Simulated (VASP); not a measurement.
Input of a VASP 6.6.1 run:

The input INCAR:

```
PREC = Accurate ; ENCUT = 400
EDIFF = 1E-6 ; ISMEAR = 0
SIGMA = 0.05 ; LREAL = False
LASPH = True ; NELM = 120
ALGO = Normal ; ISIF = 2
LWAVE = False ; LCHARG = False
LDIPOL = True ; IDIPOL = 3
DIPOL = 0.5 0.5 0.368 ; GGA = PE
IVDW = 12 ; NBANDS = 26
GGA_COMPAT = False ; NELMDL = -8
```

File KPOINTS:

```
Automatic mesh
0
Gamma
  6 6 1
```

POSCAR

```
GaSb
1.0
    4.3491655765      0.0000000000      0.0000000000
   -2.1745827882      3.7664878745      0.0000000000
    0.0000000000      0.0000000000     18.9102903910
Ga Sb
2 2
Direct
    0.3333333333      0.6666666667      0.2752546411
    0.0000000000      1.0000000000      0.4976280214
    0.6666666667      0.3333333333      0.2379656741
    0.3333333333      0.6666666667      0.4603390543
```

Potentials or basis: VASP PAW PBE potentials, release 64 (Ga_d, Sb).

The run is started by

```console
$ cat potpaw_PBE.64/Ga_d/POTCAR potpaw_PBE.64/Sb/POTCAR > POTCAR
$ mpirun -np 1 vasp_std > vasp.out
```

**Question.** Estimate the band gap on the k mesh.

**Answer.** 0.19 eV, direct.

**Question.** Predict the dispersion energy per atom.

**Answer.** -0.200 eV.

Forces in eV/Å, atoms in the order of the input:
```
Ga   0.000  0.000  0.408
Ga   0.000  0.000  0.031
Sb   0.000  0.000 -0.035
Sb   0.000  0.000 -0.404
```

Caveat: spin-orbit coupling is left out, which moves the levels of the heavy elements.

The PBE+D3(BJ) single point behind this (4 atoms in its input) took 69 s of wall time on one MPI rank of Intel Xeon Platinum 8259CL (Skylake/Cascade Lake). The host was shared, so the time is rough.
